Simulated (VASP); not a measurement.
# V2SO (P4/mmm) in VASP: further runs

The runs below take V2SO through single point, with PBE.

All numbers are computed with VASP 6.6.1; they aren't measurements. Logs are shortened: lines on timing, memory, paths and dates and some standing lists are left out, and cuts for length are marked.

### Step 1. The cell of the first run

It takes space group P4/mmm (No. 123, tetragonal). Conventional cell: a = 3.304 Å, b = 3.304 Å, c = 4.650 Å, α = 90.00°, β = 90.00°, γ = 90.00°. Within 3.1 Å of V (site symmetry 4/mmm) lie 2 S at 2.32 Å and 4 O at 2.34 Å. V (site symmetry 4/mmm) has 2 O at 2.32 Å and 4 S at 2.34 Å within 3.1 Å. Within 3.1 Å of S (site symmetry 4/mmm) lie 6 V at 2.32 to 2.34 Å. Within 3.1 Å of O (site symmetry 4/mmm) lie 6 V at 2.32 to 2.34 Å.

### Step 2. Single point, PBE, collinear spin, ferrimagnetic start

Input file INCAR:

```
SYSTEM = V2SO
PREC     = Accurate       ! precision mode
ENCUT    = 520            ! plane-wave cutoff, eV
EDIFF    = 1E-6           ! SCF threshold, eV
ISMEAR   = 0              ! smearing method
SIGMA    = 0.1            ! smearing width, eV
LREAL    = .False.        ! projectors in reciprocal space
LASPH    = .True.         ! aspherical terms in the spheres
NELM     = 150            ! most SCF steps
ALGO     = Normal         ! electronic algorithm
ISIF     = 2              ! what is computed and relaxed
LWAVE    = .False.        ! write WAVECAR
LCHARG   = .False.        ! write CHGCAR
ISPIN    = 2              ! spin polarisation
MAGMOM   = 2.23 -1.78 0 0 ! initial moments
LORBIT   = 11             ! projections on sites
LMAXMIX  = 4              ! l up to which the mixer works
GGA      = PE             ! functional
NBANDS   = 31             ! bands
```

Input file KPOINTS:

```
regular mesh
0
Gamma
  12 12 10
  0 0 0
```

Input file POSCAR:

```
V2SO
1.0
    3.3036577867      0.0000000000      0.0000000000
    0.0000000000      3.3036577867      0.0000000000
    0.0000000000      0.0000000000      4.6495869336
V S O
2 1 1
Direct
    0.0000000000      0.0000000000      0.5000000000
    0.5000000000      0.5000000000      0.0000000000
    0.0000000000      0.0000000000      0.0000000000
    0.5000000000      0.5000000000      0.5000000000
```

Potentials or basis: VASP PAW PBE potentials, release 64 (V_sv, S, O).

On the command line:

```bash
> cat potpaw_PBE.64/V_sv/POTCAR potpaw_PBE.64/S/POTCAR potpaw_PBE.64/O/POTCAR > POTCAR
> mpirun -np 1 vasp_std > vasp.out
```

OUTCAR:

```text
SYSTEM = V2SO
   PREC = Accurate
   ENCUT = 520
   EDIFF = 1E-6
   ISMEAR = 0
   LREAL = .False.
   LASPH = .True.
   NELM = 150
   ISIF = 2
   ISPIN = 2
   LORBIT = 11
   GGA = PE

 ion  position               nearest neighbor table
   1  0.000  0.000  0.500-   3 2.32   3 2.32   4 2.34   4 2.34   4 2.34   4 2.34
   2  0.500  0.500  0.000-   4 2.32   4 2.32   3 2.34   3 2.34   3 2.34   3 2.34
   3  0.000  0.000  0.000-   1 2.32   1 2.32   2 2.34   2 2.34   2 2.34   2 2.34
   4  0.500  0.500  0.500-   2 2.32   2 2.32   1 2.34   1 2.34   1 2.34   1 2.34

  LATTYP: Found a simple tetragonal cell.
 ALAT       =     3.3036577867
 C/A-ratio  =     1.4074057405

  Lattice vectors:

 A1 = (   3.3036577867,   0.0000000000,   0.0000000000)
 A2 = (   0.0000000000,   3.3036577867,   0.0000000000)
 A3 = (   0.0000000000,   0.0000000000,   4.6495869336)

Analysis of symmetry for initial positions (statically):
=====================================================================
 Subroutine PRICEL returns:
 Original cell was already a primitive cell.

 Routine SETGRP: Setting up the symmetry group for a
 simple tetragonal supercell.

 Subroutine GETGRP returns: Found 16 space group operations
 (whereof 16 operations were pure point group operations)
 out of a pool of 16 trial point group operations.

The static configuration has the point symmetry D_4h.

Analysis of symmetry for dynamics (positions and initial velocities):
=====================================================================
 Subroutine PRICEL returns:
 Original cell was already a primitive cell.

 Routine SETGRP: Setting up the symmetry group for a
 simple tetragonal supercell.

 Subroutine GETGRP returns: Found 16 space group operations
 (whereof 16 operations were pure point group operations)
 out of a pool of 16 trial point group operations.

The dynamic configuration has the point symmetry D_4h.

Analysis of structural, dynamic, and magnetic symmetry:
=====================================================================
 Subroutine PRICEL returns:
 Original cell was already a primitive cell.

 Routine SETGRP: Setting up the symmetry group for a
 simple tetragonal supercell.

 Subroutine GETGRP returns: Found 16 space group operations
 (whereof 16 operations were pure point group operations)
 out of a pool of 16 trial point group operations.

The overall configuration has the point symmetry D_4h.

 Subroutine INISYM returns: Found 16 space group operations
 (whereof 16 operations are pure point group operations),
 and found     1 'primitive' translations

----------------------------------------------------------------------------------------

                                     Primitive cell

  volume of cell :      50.7463

  direct lattice vectors                    reciprocal lattice vectors
     3.303657787  0.000000000  0.000000000     0.302694790  0.000000000  0.000000000
     0.000000000  3.303657787  0.000000000     0.000000000  0.302694790  0.000000000
     0.000000000  0.000000000  4.649586934     0.000000000  0.000000000  0.215072869

  length of vectors
     3.303657787  3.303657787  4.649586934     0.302694790  0.302694790  0.215072869

  position of ions in fractional coordinates (direct lattice)
     0.000000000  0.000000000  0.500000000
     0.500000000  0.500000000  0.000000000
     0.000000000  0.000000000  0.000000000
     0.500000000  0.500000000  0.500000000

  ion indices of the primitive-cell ions
   primitive index   ion index
                 1           1
                 2           2
                 3           3
                 4           4

----------------------------------------------------------------------------------------

 KPOINTS: regular mesh

Automatic generation of k-mesh.
 Grid dimensions read from file:
 generate k-points for:   12   12   10

 Generating k-lattice:

  Cartesian coordinates                     Fractional coordinates (reciprocal lattice)
     0.025224566  0.000000000  0.000000000     0.083333333  0.000000000  0.000000000
     0.000000000  0.025224566  0.000000000     0.000000000  0.083333333  0.000000000
     0.000000000  0.000000000  0.021507287     0.000000000  0.000000000  0.100000000

  Length of vectors
     0.025224566  0.025224566  0.021507287

  Shift w.r.t. Gamma in fractional coordinates (k-lattice)
     0.000000000  0.000000000  0.000000000

 Subroutine IBZKPT returns following result:
 ===========================================

 Found    168 irreducible k-points:

 Following reciprocal coordinates:
            Coordinates               Weight
  0.000000  0.000000  0.000000      1.000000
  0.083333  0.000000  0.000000      4.000000
  0.166667  0.000000  0.000000      4.000000
  0.250000  0.000000  0.000000      4.000000
  0.333333  0.000000  0.000000      4.000000
  0.416667  0.000000  0.000000      4.000000
[... 16 lines left out ...]
  0.333333  0.333333  0.000000      4.000000
  0.416667  0.333333  0.000000      8.000000
 [... further k-points ...]
   k-points           NKPTS =    168   k-points in BZ     NKDIM =    168   number of bands    NBANDS=     31
   number of dos      NEDOS =    301   number of ions     NIONS =      4
   total plane-waves  NPLWV =  28224
   dimension x,y,z NGX =    28 NGY =   28 NGZ =   36
   dimension x,y,z NGXF=    56 NGYF=   56 NGZF=   72
   ions per type =               2   1   1
   NGX,Y,Z   is equivalent  to a cutoff of  14.09, 14.09, 12.87 a.u.
   NGXF,Y,Z  is equivalent  to a cutoff of  28.18, 28.18, 25.74 a.u.
 SYSTEM =  V2SO
   PREC   = accura    normal or accurate (medium, high low for compatibility)
   ISTART =      0    job   : 0-new  1-cont  2-samecut
   ICHARG =      2    charge: 1-file 2-atom 10-const
   ISPIN  =      2    spin polarized calculation?
   LNONCOLLINEAR =      F non collinear calculations
   LSORBIT =      F    spin-orbit coupling
   LASPH  =      T    aspherical Exc in radial PAW
   ENCUT  =  520.0 eV  38.22 Ry    6.18 a.u.   6.14  6.14  8.65*2*pi/ulx,y,z
   NELM   =    150;   NELMIN=  2; NELMDL= -5     # of ELM steps
   EDIFF  = 0.1E-05   stopping-criterion for ELM
   LREAL  =      F    real-space projection
   EDIFFG = 0.1E-04   stopping-criterion for IOM
   NSW    =      0    number of steps for IOM
   IBRION =     -1    ionic relax: 0-MD 1-quasi-New 2-CG
   NFREE  =      0    steps in history (QN), initial steepest desc. (CG)
   ISIF   =      2    stress and relaxation
   ISYM   =      2    0-nonsym 1-usesym 2-fastsym
   POTIM  = 0.5000    time-step for ionic-motion
   TEBEG  =    0.0;   TEEND  =   0.0 temperature during run
   PSTRESS=    0.0 pullay stress
   NELECT =      38.0000    total number of electrons
   NUPDOWN=      -1.0000    fix difference up-down
   EMIN   =  10.00;   EMAX   =-10.00  energy-range for DOS
   EFERMI =   0.00;   METHOD = LEGACY
   ISMEAR =     0;   SIGMA  =   0.10  broadening in eV -4-tet -1-fermi 0-gaus
   EFERMI_NEDOS =   21; number of points for ismear=-14 and -15
   IALGO  =     38    algorithm
   IMIX   =      4    mixing-type and parameters
     AMIX     =   0.40;   BMIX     =  1.00
     AMIX_MAG =   1.60;   BMIX_MAG =  1.00
  volume/ion in A,a.u.               =      12.69        85.61
  Fermi-wavevector in a.u.,A,eV,Ry     =   1.486624  2.809312 30.069577  2.210052
  Thomas-Fermi vector in A             =   2.599887
   LORBIT       =     11    0 simple, 1 ext, 2 COOP (PROOUT), +10 PAW based schemes
   GGA     = PE    functional components
   LHFCALC =     F    Hartree Fock is set to
   AEXX    =    0.0000 exact exchange contribution
   IVDW    =     0    specifies the selected vdW correction
   LEPSILON=     F    determine dielectric tensor
   LRPA    =     F    only Hartree local field effects (RPA)
 spin polarized calculation
 Gauss-broadening in eV      SIGMA  =   0.10
  energy-cutoff  :      520.00
  volume of cell :       50.75
 maximum number of plane-waves:      1400
 NGX is ok and might be reduce to    28
   NGX = 13   NGY = 13   NGZ = 17

 number of electron      37.9999995 magnetization       0.4485485

 Free energy of the ion-electron system (eV)
  ---------------------------------------------------
  ext. energy  EPLUGINS =         0.00000000
  ---------------------------------------------------
  free energy    TOTEN  =       -30.64832607 eV

  energy without entropy =      -30.62915482  energy(sigma->0) =      -30.63874045

 E-fermi :   9.4803     XC(G=0): -11.8973

 val. band max:        9.4798229830   @ k =   0.5000   0.0000   0.2000
 cond. band min:       9.4824996747   @ k =   0.1667   0.0000   0.5000
 fundamental gap:      0.0026766917
 Fermi energy:         9.4803059221

 spin component 1

 k-point     1 :       0.0000    0.0000    0.0000
  band No.  band energies     occupation
      1     -55.8394      1.00000
      2     -53.9482      1.00000
      3     -29.7366      1.00000
      4     -29.7038      1.00000
      5     -29.7036      1.00000
      6     -27.9567      1.00000
[... 23 lines left out ...]
     30      19.7030      0.00000
     31      20.9950      0.00000

 k-point     2 :       0.0833    0.0000    0.0000
  band No.  band energies     occupation
      1     -55.8391      1.00000
      2     -53.9478      1.00000
      3     -29.7361      1.00000
      4     -29.7081      1.00000
      5     -29.7031      1.00000
      6     -27.9630      1.00000
[... 740 lines left out ...]
 k-point    24 :       0.4167    0.3333    0.0000
  band No.  band energies     occupation
      1     -55.8322      1.00000
      2     -53.9389      1.00000
      3     -29.7552      1.00000
      4     -29.7421      1.00000
      5     -29.7255      1.00000
      6     -28.0278      1.00000
[... 23 lines left out ...]
     30      18.1359      0.00000
     31      18.9250      0.00000

 [... further k-points ...]

 spin component 2

 k-point     1 :       0.0000    0.0000    0.0000
  band No.  band energies     occupation
      1     -55.7566      1.00000
      2     -53.6140      1.00000
      3     -29.6790      1.00000
      4     -29.6319      1.00000
      5     -29.6319      1.00000
      6     -27.5881      1.00000
[... 23 lines left out ...]
     30      19.5823      0.00000
     31      21.0908      0.00000

 k-point     2 :       0.0833    0.0000    0.0000
  band No.  band energies     occupation
      1     -55.7563      1.00000
      2     -53.6137      1.00000
      3     -29.6785      1.00000
      4     -29.6374      1.00000
      5     -29.6312      1.00000
      6     -27.5878      1.00000
[... 740 lines left out ...]
 k-point    24 :       0.4167    0.3333    0.0000
  band No.  band energies     occupation
      1     -55.7480      1.00000
      2     -53.6065      1.00000
      3     -29.6965      1.00000
      4     -29.6798      1.00000
      5     -29.6669      1.00000
      6     -27.5798      1.00000
[... 23 lines left out ...]
     30      18.7557      0.00000
     31      19.3715      0.00000

 [... further k-points ...]

------------------------ aborting loop because EDIFF is reached ----------------------------------------

  FORCE on cell =-STRESS in cart. coord.  units (eV):
  Direction    XX          YY          ZZ          XY          YZ          ZX
  --------------------------------------------------------------------------------------
  -------------------------------------------------------------------------------------
  Total        0.0752041      0.0752041      0.0817957      0.0000000      0.0000000      0.0000000
  in kB        2.3743650      2.3743650      2.5824776      0.0000000      0.0000000      0.0000000
  external PRESSURE =       2.4437359 kB  Pullay stress =       0.0000000 kB

 VOLUME and BASIS-vectors are now :
 -----------------------------------------------------------------------------
  energy-cutoff  :      520.00
  volume of cell :       50.75
      direct lattice vectors                 reciprocal lattice vectors
     3.303657787  0.000000000  0.000000000     0.302694790  0.000000000  0.000000000
     0.000000000  3.303657787  0.000000000     0.000000000  0.302694790  0.000000000
     0.000000000  0.000000000  4.649586934     0.000000000  0.000000000  0.215072869

 POSITION                                       TOTAL-FORCE (eV/Angst)
 -----------------------------------------------------------------------------------
      0.00000      0.00000      2.32479         0.000000      0.000000      0.000000
      1.65183      1.65183      0.00000         0.000000      0.000000      0.000000
      0.00000      0.00000      0.00000         0.000000      0.000000      0.000000
      1.65183      1.65183      2.32479         0.000000      0.000000      0.000000
 -----------------------------------------------------------------------------------
    total drift:                                0.000000      0.000000      0.000000

  FREE ENERGIE OF THE ION-ELECTRON SYSTEM (eV)
  ---------------------------------------------------
  free  energy   TOTEN  =       -30.6483260699 eV

  energy  without entropy=      -30.6291548230  energy(sigma->0) =      -30.63874045

 total charge

# of ion       s       p       d       tot
------------------------------------------
    1        2.163   6.120   3.097  11.381
    2        2.190   6.161   3.190  11.541
    3        1.312   2.545   0.000   3.856
    4        1.547   3.378   0.000   4.925
--------------------------------------------------
tot          7.212  18.203   6.287  31.703

 magnetization (x)

# of ion       s       p       d       tot
------------------------------------------
    1        0.011   0.014   2.225   2.250
    2       -0.014  -0.013  -1.805  -1.832
    3       -0.002  -0.015   0.000  -0.016
    4        0.000  -0.003   0.000  -0.002
--------------------------------------------------
tot         -0.003  -0.017   0.419   0.399
```

Run time: 6 min. Hardware: 1 thread of AMD EPYC 9R45 (Zen 5), shared host; peak memory 0.44 GiB.

Results:

```yaml
Free_energy: -30.6483 eV
Pressure: 0.2 GPa
Net_moment: 0.45 μB per cell
Site_moments: V +2.25, -1.83; S -0.02; O -0.00 μB
Valence_electrons_inside_the_program's_atomic_spheres: V 11.38, 11.54; S 3.86; O 4.92
```

Levels at points of the mesh, in eV from the Fermi level:
Spin up:
```
           k point  band 17  band 18  band 19  band 20  band 21  band 22
(0.00, 0.00, 0.00)    -2.83    -1.30    -1.30    -1.13    -0.70    -0.38
(0.50, 0.00, 0.00)    -0.87    -0.81    -0.30     0.36     1.35     1.58
(0.50, 0.50, 0.00)    -2.77    -2.77    -0.25     0.06     0.45     1.19
(0.00, 0.00, 0.50)    -2.14    -1.97    -0.17     0.16     0.25     0.30
(0.50, 0.00, 0.50)    -0.27    -0.16    -0.11     1.66     1.72     1.92
(0.50, 0.50, 0.50)    -0.35    -0.35     0.06     0.51     0.51     0.57
```
Spin down:
```
           k point  band 16  band 17  band 18  band 19  band 20  band 21  band 22  band 23
(0.00, 0.00, 0.00)    -2.98    -2.98    -1.22    -1.22    -1.19    -0.47     0.57     0.90
(0.50, 0.00, 0.00)    -4.96    -0.65     0.00     0.43     0.70     0.92     1.43     1.45
(0.50, 0.50, 0.00)    -4.12    -2.76    -2.76     0.13     0.14     0.27     1.53     1.68
(0.00, 0.00, 0.50)    -3.69    -3.10    -1.15    -0.43    -0.43     0.25     1.33     1.42
(0.50, 0.00, 0.50)    -5.10    -0.28     0.02     0.08     2.00     2.05     2.17     2.34
(0.50, 0.50, 0.50)    -5.38    -1.13    -1.13     0.27     0.57     1.09     1.73     1.85
```

Caveat: semilocal functionals often make such compounds metallic where correlation or magnetic order opens a gap, which also shifts bond lengths.

### Step 3. Single point, PBE, collinear spin, ferromagnetic start

This run uses another cell than the first one, of 10.20 Å³/atom, 0.804 times its volume.

Input file INCAR:

```
SYSTEM = V2SO
PREC = Accurate
ENCUT = 520
EDIFF = 1E-6
ISMEAR = 0
SIGMA = 0.1
LREAL = .FALSE.
LASPH = .TRUE.
NELM = 150
ALGO = Normal
ISIF = 2
LWAVE = .FALSE.
LCHARG = .FALSE.
ISPIN = 2
MAGMOM = 2 2 0 0
LORBIT = 11
LMAXMIX = 4
GGA = PE
NBANDS = 31
```

Input file KPOINTS:

```
Automatic mesh
0
G
  6 6 4
  0 0 0
```

Input file POSCAR:

```
V2SO
1.0
    3.0669195662      0.0000000000      0.0000000000
    0.0000000000      3.0669195662      0.0000000000
    0.0000000000      0.0000000000      4.3372792453
V S O
2 1 1
Direct
    0.0000000000      0.0000000000      0.5000000000
    0.5000000000      0.5000000000      0.0000000000
    0.0000000000      0.0000000000      0.0000000000
    0.5000000000      0.5000000000      0.5000000000
```

Potentials or basis: VASP PAW PBE potentials, release 64 (V_sv, S, O).

On the command line:

```bash
> cat potpaw_PBE.64/V_sv/POTCAR potpaw_PBE.64/S/POTCAR potpaw_PBE.64/O/POTCAR > POTCAR
> mpirun -np 1 vasp_std > vasp.out
```

Run time: 1.7 min. Hardware: 1 thread of AMD EPYC 9R45 (Zen 5), shared host; peak memory 0.17 GiB.

Results (log left out):

| Item | Value |
| --- | --- |
| Free energy | -29.5920 eV |
| Pressure | 39.0 GPa |
| Net moment | 0.49 μB per cell |
| Site moments | V +1.32, -0.87; S -0.00; O +0.01 μB |
| Valence electrons inside the program's atomic spheres | V 11.68, 11.96; S 3.96; O 5.02 |

Stress tensor (GPa, compression positive):
```
38.35  0.00  0.00
 0.00 38.35  0.00
 0.00  0.00 40.35
```

Levels at points of the mesh, in eV from the Fermi level:
Spin up:
| k point | band 16 | band 17 | band 18 | band 19 | band 20 | band 21 | band 22 | band 23 |
| --- | --- | --- | --- | --- | --- | --- | --- | --- |
| (0.00, 0.00, 0.00) | -2.99 | -2.99 | -1.94 | -1.94 | -1.86 | -1.36 | -1.32 | 0.17 |
| (0.50, 0.00, 0.00) | -6.34 | -1.04 | -1.01 | -0.04 | 0.45 | 0.58 | 0.80 | 1.67 |
| (0.50, 0.50, 0.00) | -4.34 | -4.15 | -4.15 | -0.68 | 0.27 | 0.54 | 0.95 | 1.15 |
| (0.00, 0.00, 0.50) | -4.23 | -3.75 | -2.69 | -1.20 | -0.03 | 0.59 | 0.71 | 0.71 |
| (0.50, 0.00, 0.50) | -6.65 | -0.07 | -0.01 | 0.01 | 1.09 | 1.15 | 1.21 | 1.97 |
| (0.50, 0.50, 0.50) | -6.87 | -0.62 | -0.62 | -0.22 | -0.22 | 0.54 | 0.72 | 1.12 |
Spin down:
| k point | band 15 | band 16 | band 17 | band 18 | band 19 | band 20 | band 21 | band 22 |
| --- | --- | --- | --- | --- | --- | --- | --- | --- |
| (0.00, 0.00, 0.00) | -3.65 | -3.00 | -3.00 | -1.77 | -1.77 | -1.69 | -1.11 | -0.99 |
| (0.50, 0.00, 0.00) | -6.56 | -6.49 | -0.58 | 0.01 | 0.24 | 0.39 | 1.03 | 1.14 |
| (0.50, 0.50, 0.00) | -5.20 | -4.27 | -4.06 | -4.06 | -0.35 | 0.03 | 0.76 | 1.42 |
| (0.00, 0.00, 0.50) | -4.15 | -3.98 | -3.98 | -1.61 | -1.58 | -0.33 | -0.33 | 0.72 |
| (0.50, 0.00, 0.50) | -6.72 | -6.56 | -0.05 | 0.33 | 0.40 | 1.27 | 1.32 | 1.56 |
| (0.50, 0.50, 0.50) | -6.86 | -6.78 | -1.43 | -1.43 | 0.72 | 0.76 | 1.10 | 1.10 |

Caveat: the k points lie up to 0.36 Å⁻¹ apart; semilocal functionals often make such compounds metallic where correlation or magnetic order opens a gap, which also shifts bond lengths. With open d or f shells a metallic result of PBE can be an artefact of self-interaction; +U or a hybrid may open a gap.
